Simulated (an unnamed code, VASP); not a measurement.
**Si2C: VASP beside the unnamed code**

The input INCAR:

```
SYSTEM = Si2C
ALGO     = Normal         ! electronic algorithm
EDIFF    = 1E-7           ! SCF threshold, eV
EDIFFG   = -0.04          ! ionic threshold
ENCUT    = 600            ! plane-wave cutoff, eV
GGA      = PE             ! functional
IBRION   = 2              ! ionic algorithm
ISIF     = 3              ! what is computed and relaxed
ISMEAR   = 0              ! smearing method
LASPH    = .TRUE.         ! aspherical terms in the spheres
LCHARG   = .FALSE.        ! write CHGCAR
LREAL    = .FALSE.        ! projectors in reciprocal space
LWAVE    = .FALSE.        ! write WAVECAR
NELM     = 60             ! most SCF steps
NSW      = 90             ! ionic steps
PREC     = Accurate       ! precision mode
SIGMA    = 0.1            ! smearing width, eV
```

File KPOINTS:

```
k-points
0
G
  6 6 4
  0 0 0
```

Contents of POSCAR:

```
Si2C
1.0
    2.7309466400      0.0000000000      0.0000000000
   -1.3654733200      2.3650691600      0.0000000000
    0.0000000000      0.0000000000      6.6894257700
Si C
2 1
Direct
    0.6666666700      0.3333333300      0.8333333300
    0.3333333300      0.6666666700      0.1666666700
    0.0000000000      0.0000000000      0.5000000000
```

Input for the unnamed code:

```yaml
crystal:
  lattice:
    - [2.73094664, 0.0, 0.0]
    - [-1.36547332, 2.36506916, 0.0]
    - [0.0, 0.0, 6.68942577]
  atoms:
    - { symbol: Si, position: [0.66666667, 0.33333333, 0.83333333] }
    - { symbol: Si, position: [0.33333333, 0.66666667, 0.16666667] }
    - { symbol: C, position: [0.0, 0.0, 0.5] }
basis:
  ecutwfc: 420
kpoints:
  mp_grid: { grid: [6, 6, 4] }
hamiltonian:
  xc: pbe
scf:
  occupations: { method: gaussian, width: 0.1 }
  lower_state_search: "off"
output:
  forces: true
  stress: true
  eigenvalues: true
relax:
  adjacent_minimum: "off"
  f_tol: 0.04
  max_steps: 70
  cell: { stress_tol: 0.4 }
```

Alike in both runs: task relaxation of cell and atoms; functional PBE; k mesh 6 × 6 × 4; occupations gaussian, width 0.1 eV; no spin polarisation.

|  | VASP | unnamed code |
| --- | --- | --- |
| version | VASP 6.6.1 | unnamed code |
| potentials or method | VASP PAW PBE potentials, release 64 (Si, C), cutoff 600 eV | scalar-relativistic, plane waves, PAW |
| valence electrons in the cell | 12 | 12 |

```tsv
	VASP	unnamed code	unnamed code less VASP
gap on the k mesh at the Fermi level, each at its own relaxed structure (eV)	none	none	-
relaxed volume (Å³/atom)	10.78	10.79	+0.001
relaxed cell length with the largest relative difference (Å)	4.249	4.245	-0.0045
```

A gap of «none» marks a metal or a gap that the smearing closes.

The k mesh is coarse, so the values compare programs but aren't converged. Noted on VASP's run: the volume moved by over 15 %.

Run times:

|  | VASP | unnamed code |
| --- | --- | --- |
| wall time | not given | 16 s |
| run on | 1 core | 1 thread |
| processor | Intel Xeon 8259CL | Arm Neoverse V1 |
| launch command | `mpirun -np 1 vasp_std > vasp.out` | `dft run input.yaml --threads 1 --pin off --max-ram 2560MiB --backend cpu --events-out ev --progress --plain --runs-dir out` |

Each time is that of a single run on a host shared with other jobs, which can slow it. The unnamed code's time covers its whole relaxation, of 16 steps. The unnamed code was a development build. These times show the scale of the cost.
